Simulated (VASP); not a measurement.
Wanted: the native input for a VASP 6.6.1 run.

```yaml
Task: single point
Functional: LDA
Potentials_or_basis: VASP PAW LDA potentials, release 64 (Al)
Cutoff: 500 eV
k_mesh: 15 × 15 × 15
Occupations: fermi-dirac, width 0.05 eV
Spin: no spin polarisation
Dipole_correction: no
Further_INCAR_settings: ALGO = Normal; EDIFF = 1e-06; NBANDS = 8
```

The structure of Al lies in POSCAR:

```
Al
1.0
    2.7215709975      0.0000000000      0.0000000000
    0.0000000000      2.7215709975      0.0000000000
    0.0000000000      0.0000000000      2.7215709975
Al
1
Direct
    0.0000000000      0.0000000000      0.0000000000
```

These files were run (other wordings do the same):

INCAR

```
SYSTEM = Al
ALGO = Normal
EDIFF = 1E-6
ENCUT = 500
GGA_COMPAT = .FALSE.
ISIF = 2
ISMEAR = -1
LASPH = .TRUE.
LCHARG = .TRUE.
LELF = .TRUE.
LREAL = .FALSE.
LVHAR = .TRUE.
LWAVE = .FALSE.
NBANDS = 8
NELM = 120
PREC = Accurate
SIGMA = 0.05
```

KPOINTS

```
k-points
0
G
  15 15 15
  0 0 0
```

Potentials or basis: VASP PAW LDA potentials, release 64 (Al).

Command:

```console
$ cat potpaw_LDA.64/Al/POTCAR > POTCAR
$ mpirun -np 1 vasp_std > vasp.out
```

It gave:

```json
{
 "Pressure": "-2.4 GPa"
}
```

It took 14 s on 1 thread of Intel Xeon 8259CL, on a shared host, peak memory 0.12 GiB.
